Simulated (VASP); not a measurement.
# Ba3Sn3Ge (Pm-3m) in VASP: single point with PBE

Aim: the single point of Ba3Sn3Ge with PBE.

Program: VASP 6.6.1. These are calculated values, not measurements. Logs are shortened: lines on timing, memory, paths and dates and some standing lists are left out, and cuts for length are marked.

**1. The cell of the first run**

The structure is cubic, space group Pm-3m (No. 221). The conventional cell has a = 6.919 Å, b = 6.919 Å, c = 6.919 Å, α = 90.00°, β = 90.00°, γ = 90.00°. Within 4.5 Å of Ba (site symmetry 4/mmm) lie 4 Sn at 3.46 Å and 2 Ge at 3.46 Å. Within 4.5 Å of Sn (site symmetry 4/mmm) lie 4 Ba at 3.46 Å. Ge (site symmetry m-3m) has 6 Ba at 3.46 Å within 4.5 Å.

The cell was built from a structure type or drawn by symmetry, and may not be a known phase.

**2. Single point, PBE**

Input file INCAR:

```
SYSTEM = Ba3Sn3Ge
PREC     = Accurate       ! precision mode
ENCUT    = 520            ! plane-wave cutoff, eV
EDIFF    = 1E-6           ! SCF threshold, eV
ISMEAR   = 0              ! smearing method
SIGMA    = 0.1            ! smearing width, eV
LREAL    = .False.        ! projectors in reciprocal space
LASPH    = .True.         ! aspherical terms in the spheres
NELM     = 100            ! most SCF steps
ALGO     = Fast           ! electronic algorithm
ISIF     = 2              ! what is computed and relaxed
LWAVE    = .False.        ! write WAVECAR
LCHARG   = .True.         ! write CHGCAR
GGA      = PE             ! functional
LELF     = .True.         ! ELF
LVHAR    = .True.       
NBANDS   = 52             ! bands
```

Input file KPOINTS:

```
regular mesh
0
Gamma
  4 4 4
  0 0 0
```

Input file POSCAR:

```
Ba3Sn3Ge
1.0
    6.9187008991      0.0000000000      0.0000000000
    0.0000000000      6.9187008991      0.0000000000
    0.0000000000      0.0000000000      6.9187008991
Ba Sn Ge
3 3 1
Direct
    0.0000000000      0.5000000000      0.0000000000
    0.0000000000      0.0000000000      0.5000000000
    0.5000000000      0.0000000000      0.0000000000
    0.5000000000      0.5000000000      0.0000000000
    0.0000000000      0.5000000000      0.5000000000
    0.5000000000      0.0000000000      0.5000000000
    0.0000000000      0.0000000000      0.0000000000
```

Potentials or basis: VASP PAW PBE potentials, release 64 (Ba_sv, Sn_d, Ge_d).

The run is started by

```
cat potpaw_PBE.64/Ba_sv/POTCAR potpaw_PBE.64/Sn_d/POTCAR potpaw_PBE.64/Ge_d/POTCAR > POTCAR
mpirun -np 1 vasp_std > vasp.out
```

OUTCAR:

```text
SYSTEM = Ba3Sn3Ge
   PREC = Accurate
   ENCUT = 520
   EDIFF = 1E-6
   ISMEAR = 0
   LREAL = .False.
   LASPH = .True.
   NELM = 100
   ISIF = 2
   GGA = PE

 ion  position               nearest neighbor table
   1  0.000  0.500  0.000-   4 3.46   5 3.46   7 3.46   5 3.46   7 3.46   4 3.46
   2  0.000  0.000  0.500-   5 3.46   6 3.46   7 3.46   7 3.46   5 3.46   6 3.46
   3  0.500  0.000  0.000-   4 3.46   6 3.46   7 3.46   6 3.46   4 3.46   7 3.46
   4  0.500  0.500  0.000-   1 3.46   3 3.46   3 3.46   1 3.46
   5  0.000  0.500  0.500-   1 3.46   2 3.46   1 3.46   2 3.46
   6  0.500  0.000  0.500-   2 3.46   3 3.46   3 3.46   2 3.46
   7  0.000  0.000  0.000-   1 3.46   2 3.46   3 3.46   2 3.46   1 3.46   3 3.46

  LATTYP: Found a simple cubic cell.
 ALAT       =     6.9187008991

  Lattice vectors:

 A1 = (   6.9187008991,   0.0000000000,   0.0000000000)
 A2 = (   0.0000000000,   6.9187008991,   0.0000000000)
 A3 = (   0.0000000000,   0.0000000000,   6.9187008991)

Analysis of symmetry for initial positions (statically):
=====================================================================
 Subroutine PRICEL returns:
 Original cell was already a primitive cell.

 Routine SETGRP: Setting up the symmetry group for a
 simple cubic supercell.

 Subroutine GETGRP returns: Found 48 space group operations
 (whereof 48 operations were pure point group operations)
 out of a pool of 48 trial point group operations.

The static configuration has the point symmetry O_h .

Analysis of symmetry for dynamics (positions and initial velocities):
=====================================================================
 Subroutine PRICEL returns:
 Original cell was already a primitive cell.

 Routine SETGRP: Setting up the symmetry group for a
 simple cubic supercell.

 Subroutine GETGRP returns: Found 48 space group operations
 (whereof 48 operations were pure point group operations)
 out of a pool of 48 trial point group operations.

The dynamic configuration has the point symmetry O_h .

 Subroutine INISYM returns: Found 48 space group operations
 (whereof 48 operations are pure point group operations),
 and found     1 'primitive' translations

----------------------------------------------------------------------------------------

                                     Primitive cell

  volume of cell :     331.1873

  direct lattice vectors                    reciprocal lattice vectors
     6.918700899  0.000000000  0.000000000     0.144535804  0.000000000  0.000000000
     0.000000000  6.918700899  0.000000000     0.000000000  0.144535804  0.000000000
     0.000000000  0.000000000  6.918700899     0.000000000  0.000000000  0.144535804

  length of vectors
     6.918700899  6.918700899  6.918700899     0.144535804  0.144535804  0.144535804

  position of ions in fractional coordinates (direct lattice)
     0.000000000  0.500000000  0.000000000
     0.000000000  0.000000000  0.500000000
     0.500000000  0.000000000  0.000000000
     0.500000000  0.500000000  0.000000000
     0.000000000  0.500000000  0.500000000
     0.500000000  0.000000000  0.500000000
     0.000000000  0.000000000  0.000000000

  ion indices of the primitive-cell ions
   primitive index   ion index
                 1           1
                 2           2
                 3           3
                 4           4
                 5           5
                 6           6
                 7           7

----------------------------------------------------------------------------------------

 KPOINTS: regular mesh

Automatic generation of k-mesh.
 Grid dimensions read from file:
 generate k-points for:    4    4    4

 Generating k-lattice:

  Cartesian coordinates                     Fractional coordinates (reciprocal lattice)
     0.036133951  0.000000000  0.000000000     0.250000000  0.000000000  0.000000000
     0.000000000  0.036133951  0.000000000     0.000000000  0.250000000  0.000000000
     0.000000000  0.000000000  0.036133951     0.000000000  0.000000000  0.250000000

  Length of vectors
     0.036133951  0.036133951  0.036133951

  Shift w.r.t. Gamma in fractional coordinates (k-lattice)
     0.000000000  0.000000000  0.000000000

 Subroutine IBZKPT returns following result:
 ===========================================

 Found     10 irreducible k-points:

 Following reciprocal coordinates:
            Coordinates               Weight
  0.000000  0.000000  0.000000      1.000000
  0.250000  0.000000  0.000000      6.000000
  0.500000  0.000000  0.000000      3.000000
  0.250000  0.250000  0.000000     12.000000
  0.500000  0.250000  0.000000     12.000000
  0.500000  0.500000  0.000000      3.000000
  0.250000  0.250000  0.250000      8.000000
  0.500000  0.250000  0.250000     12.000000
  0.500000  0.500000  0.250000      6.000000
  0.500000  0.500000  0.500000      1.000000
   k-points           NKPTS =     10   k-points in BZ     NKDIM =     10   number of bands    NBANDS=     52
   number of dos      NEDOS =    301   number of ions     NIONS =      7
   total plane-waves  NPLWV = 157464
   dimension x,y,z NGX =    54 NGY =   54 NGZ =   54
   dimension x,y,z NGXF=   108 NGYF=  108 NGZF=  108
   ions per type =               3   3   1
   NGX,Y,Z   is equivalent  to a cutoff of  12.98, 12.98, 12.98 a.u.
   NGXF,Y,Z  is equivalent  to a cutoff of  25.95, 25.95, 25.95 a.u.
 SYSTEM =  Ba3Sn3Ge
   PREC   = accura    normal or accurate (medium, high low for compatibility)
   ISTART =      0    job   : 0-new  1-cont  2-samecut
   ICHARG =      2    charge: 1-file 2-atom 10-const
   ISPIN  =      1    spin polarized calculation?
   LNONCOLLINEAR =      F non collinear calculations
   LSORBIT =      F    spin-orbit coupling
   LASPH  =      T    aspherical Exc in radial PAW
   ENCUT  =  520.0 eV  38.22 Ry    6.18 a.u.  12.86 12.86 12.86*2*pi/ulx,y,z
   NELM   =    100;   NELMIN=  2; NELMDL= -5     # of ELM steps
   EDIFF  = 0.1E-05   stopping-criterion for ELM
   LREAL  =      F    real-space projection
   EDIFFG = 0.1E-04   stopping-criterion for IOM
   NSW    =      0    number of steps for IOM
   IBRION =     -1    ionic relax: 0-MD 1-quasi-New 2-CG
   NFREE  =      0    steps in history (QN), initial steepest desc. (CG)
   ISIF   =      2    stress and relaxation
   ISYM   =      2    0-nonsym 1-usesym 2-fastsym
   POTIM  = 0.5000    time-step for ionic-motion
   TEBEG  =    0.0;   TEEND  =   0.0 temperature during run
   PSTRESS=    0.0 pullay stress
   NELECT =      86.0000    total number of electrons
   NUPDOWN=      -1.0000    fix difference up-down
   EMIN   =  10.00;   EMAX   =-10.00  energy-range for DOS
   EFERMI =   0.00;   METHOD = LEGACY
   ISMEAR =     0;   SIGMA  =   0.10  broadening in eV -4-tet -1-fermi 0-gaus
   EFERMI_NEDOS =   21; number of points for ismear=-14 and -15
   IALGO  =     68    algorithm
   IMIX   =      4    mixing-type and parameters
     AMIX     =   0.40;   BMIX     =  1.00
     AMIX_MAG =   1.60;   BMIX_MAG =  1.00
  volume/ion in A,a.u.               =      47.31       319.28
  Fermi-wavevector in a.u.,A,eV,Ry     =   1.044439  1.973704 14.841955  1.090853
  Thomas-Fermi vector in A             =   2.179192
   LORBIT       =      0    0 simple, 1 ext, 2 COOP (PROOUT), +10 PAW based schemes
   GGA     = PE    functional components
   LHFCALC =     F    Hartree Fock is set to
   AEXX    =    0.0000 exact exchange contribution
   IVDW    =     0    specifies the selected vdW correction
   LEPSILON=     F    determine dielectric tensor
   LRPA    =     F    only Hartree local field effects (RPA)
 non-spin polarized calculation
 RMM-DIIS sequential band-by-band and
 Gauss-broadening in eV      SIGMA  =   0.10
  energy-cutoff  :      520.00
  volume of cell :      331.19
 maximum number of plane-waves:      9008
 NGX is ok and might be reduce to    54
   NGX = 25   NGY = 25   NGZ = 25

 number of electron      86.0000001 magnetization

 Free energy of the ion-electron system (eV)
  ---------------------------------------------------
  ext. energy  EPLUGINS =         0.00000000
  ---------------------------------------------------
  free energy    TOTEN  =       -20.15762736 eV

  energy without entropy =      -20.10481003  energy(sigma->0) =      -20.13121869

 E-fermi :   1.9225     XC(G=0):  -7.8792

 val. band max:        1.8897985143   @ k =   0.5000   0.2500   0.2500
 cond. band min:       1.9588288428   @ k =   0.2500   0.0000   0.0000
 fundamental gap:      0.0690303286
 Fermi energy:         1.9224781224

 k-point     1 :       0.0000    0.0000    0.0000
  band No.  band energies     occupation
      1     -25.5926      2.00000
      2     -25.5789      2.00000
      3     -25.5789      2.00000
      4     -21.9313      2.00000
      5     -21.9313      2.00000
      6     -21.9235      2.00000
[... 44 lines left out ...]
     51       3.4985      0.00000
     52       4.9497      0.00000

 k-point     2 :       0.2500    0.0000    0.0000
  band No.  band energies     occupation
      1     -25.5906      2.00000
      2     -25.5804      2.00000
      3     -25.5785      2.00000
      4     -21.9316      2.00000
      5     -21.9313      2.00000
      6     -21.9235      2.00000
[... 44 lines left out ...]
     51       4.1437      0.00000
     52       4.6702      0.00000

 k-point     3 :       0.5000    0.0000    0.0000
  band No.  band energies     occupation
      1     -25.5874      2.00000
      2     -25.5831      2.00000
      3     -25.5782      2.00000
      4     -21.9320      2.00000
      5     -21.9313      2.00000
      6     -21.9235      2.00000
[... 44 lines left out ...]
     51       5.4900      0.00000
     52       5.5483      0.00000
[... 276 lines left out ...]
 k-point     9 :       0.5000    0.5000    0.2500
  band No.  band energies     occupation
      1     -25.5821      2.00000
      2     -25.5821      2.00000
      3     -25.5820      2.00000
      4     -21.9323      2.00000
      5     -21.9320      2.00000
      6     -21.9235      2.00000
[... 44 lines left out ...]
     51       5.6557      0.00000
     52       5.9352      0.00000

 k-point    10 :       0.5000    0.5000    0.5000
  band No.  band energies     occupation
      1     -25.5818      2.00000
      2     -25.5818      2.00000
      3     -25.5818      2.00000
      4     -21.9323      2.00000
      5     -21.9323      2.00000
      6     -21.9235      2.00000
[... 44 lines left out ...]
     51       6.2564      0.00000
     52       6.3753      0.00000

------------------------ aborting loop because EDIFF is reached ----------------------------------------

  FORCE on cell =-STRESS in cart. coord.  units (eV):
  Direction    XX          YY          ZZ          XY          YZ          ZX
  --------------------------------------------------------------------------------------
  -------------------------------------------------------------------------------------
  Total        0.3790183      0.3790183      0.3790183      0.0000000      0.0000000     -0.0000000
  in kB        1.8335685      1.8335685      1.8335685      0.0000000      0.0000000     -0.0000000
  external PRESSURE =       1.8335685 kB  Pullay stress =       0.0000000 kB

 VOLUME and BASIS-vectors are now :
 -----------------------------------------------------------------------------
  energy-cutoff  :      520.00
  volume of cell :      331.19
      direct lattice vectors                 reciprocal lattice vectors
     6.918700899  0.000000000  0.000000000     0.144535804  0.000000000  0.000000000
     0.000000000  6.918700899  0.000000000     0.000000000  0.144535804  0.000000000
     0.000000000  0.000000000  6.918700899     0.000000000  0.000000000  0.144535804

 POSITION                                       TOTAL-FORCE (eV/Angst)
 -----------------------------------------------------------------------------------
      0.00000      3.45935      0.00000         0.000000      0.000000      0.000000
      0.00000      0.00000      3.45935         0.000000      0.000000      0.000000
      3.45935      0.00000      0.00000         0.000000      0.000000      0.000000
      3.45935      3.45935      0.00000         0.000000      0.000000      0.000000
      0.00000      3.45935      3.45935         0.000000      0.000000      0.000000
      3.45935      0.00000      3.45935         0.000000      0.000000      0.000000
      0.00000      0.00000      0.00000         0.000000      0.000000      0.000000
 -----------------------------------------------------------------------------------
    total drift:                                0.000000      0.000000      0.000000

  FREE ENERGIE OF THE ION-ELECTRON SYSTEM (eV)
  ---------------------------------------------------
  free  energy   TOTEN  =       -20.1576273562 eV

  energy  without entropy=      -20.1048100260  energy(sigma->0) =      -20.13121869
```

Wall time 19 min (1 thread of Intel Xeon Platinum 8375C at 2.90GHz (Ice Lake), shared host); peak memory 0.5 GiB.

Results:

```
Free energy            : -20.1576 eV
Pressure               : 0.2 GPa
Band gap on the k mesh : zero (bands 43 and 44 overlap by 1.13 eV)
```

Caveat: spin-orbit coupling is left out, which moves the levels of the heavy elements.
